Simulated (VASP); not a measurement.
Input of a VASP 6.6.1 run:

File INCAR:

```
PREC = Accurate ; ENCUT = 520
EDIFF = 1E-6 ; ISMEAR = 0
SIGMA = 0.01 ; LREAL = F
LASPH = T ; NELM = 100
ALGO = Normal ; ISIF = 2
LWAVE = F ; LCHARG = F
GGA = PS ; NBANDS = 29
```

The input KPOINTS:

```
regular mesh
0
Gamma
  10 10 10
```

The input POSCAR:

```
Al2Ru
1.0
    0.0000000000      3.9876480407      4.3850793490
    2.3505690918      0.0000000000      4.3850793490
    2.3505690918      3.9629110718     -0.0272023936
Al Ru
4 2
Direct
    0.0778472047      0.4219014600      0.0787268666
    0.4206912331      0.0790462780      0.4199564168
    0.1721527953      0.8280985400      0.1712731334
    0.8293087669      0.1709537220      0.8300435832
    0.7499801313      0.7501692288      0.7497719353
    0.5000198687      0.4998307712      0.5002280647
```

Potentials or basis: VASP PAW PBE potentials, release 64 (Al, Ru_pv).

The run is started by

```bash
$ cat potpaw_PBE.64/Al/POTCAR potpaw_PBE.64/Ru_pv/POTCAR > POTCAR
$ mpirun -np 1 vasp_std > vasp.out
```

**Question.** What does it give for the pressure?

**Answer.** 0.0 GPa.

Forces in eV/Å, atoms in the order of the input:
```
Al   0.001  0.000  0.000
Al   0.000  0.000  0.001
Al  -0.001  0.000  0.000
Al   0.000  0.000 -0.001
Ru  -0.002  0.000  0.000
Ru   0.002  0.000  0.000
```

Caveat: the PAW data sets were made with another functional, which shifts forces and pressure a little.

Run time: the PBEsol single point behind this (6 atoms in its input) took 15 min (wall time) on one MPI rank of AMD EPYC 9R45 (Zen 5). The host was shared, so the time is rough.
